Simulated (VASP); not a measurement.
Input of a VASP 6.6.1 run:

File INCAR:

```
PREC = Accurate
ENCUT = 520
EDIFF = 1E-6
ISMEAR = -1
SIGMA = 0.02
LREAL = False
LASPH = True
NELM = 120
ALGO = Normal
ISIF = 2
LWAVE = False
LCHARG = False
GGA = PE
IVDW = 12
NBANDS = 88
GGA_COMPAT = False
```

The input KPOINTS:

```
Automatic mesh
0
Gamma
  1 1 1
```

File POSCAR:

```
SiH2F4
1.0
    8.1230960000      0.0000000000      0.0000000000
    0.0000000000      8.1230960000      0.0000000000
    0.0000000000      0.0000000000      8.1230960000
H Si F
8 4 16
Direct
    0.0345434795      0.2540780018      1.0041368463
    0.1045414212      0.1852988073      1.0114739503
    0.6420950830      0.2888307611      0.3688987549
    0.6575079255      0.3706345462      0.4098560450
    0.9065509013      0.5899597887     -0.0038409001
    0.9594494513      0.6656698382      0.0112395569
    0.2079625798      0.8200444757      0.1513462355
    0.1729020561      0.8617773322      0.0791939428
    0.5926188734      0.4059535921      0.9454646357
    0.5959796610      0.8651750515      0.6157258267
    0.1942855286      0.3146829731      0.3269812397
    0.0811513246      0.8199583016      0.5742761134
    0.7218799335      0.4167376577      0.7991411157
    0.4117641845      0.4037499988      0.8790613825
    0.6418981137      0.2551490220      1.0536992299
    0.5983802235      0.5681331354      1.0570846387
    0.7147521093      1.0011330655      0.6883705425
    0.7080551553      0.7248960249      0.5406313061
    0.4825253819      0.7962727512      0.7621970736
    0.4835348493      0.9363794297      0.4854799205
    0.2748213243      0.1433936026      0.2835249023
    0.2164076357      0.3514792882      0.5164902643
    0.2800410090      0.4480434554      0.2223167127
    0.0085681617      0.3172558837      0.2842881581
    0.1656388155      0.9747884304      0.6560922092
   -0.0009479144      0.7107265506      0.7213998210
   -0.0498455269      0.8850073913      0.4467508448
    0.2165184309      0.7162786209      0.4890499878
```

Potentials or basis: VASP PAW PBE potentials, release 64 (H, Si, F).

Run with:

```console
$ cat potpaw_PBE.64/H/POTCAR potpaw_PBE.64/Si/POTCAR potpaw_PBE.64/F/POTCAR > POTCAR
$ mpirun -np 1 vasp_gam > vasp.out
```

Problem. Predict the dispersion energy per atom.

Solution. -0.037 eV.

Problem. What does it give for the pressure?

Solution. 1.0 GPa.

Problem. Estimate the largest force.

Solution. 2.992 eV/Å.

Stress tensor (GPa, compression positive):
```
 1.58  0.07  0.84
 0.07  0.68 -0.27
 0.84 -0.27  0.84
```

Caveat: the k points lie up to 0.77 Å⁻¹ apart.

Run time: the PBE+D3(BJ) single point behind this (28 atoms in its input) took 55 s of wall time on one MPI rank of Intel Xeon 8481C. The host was shared, so the time is rough.
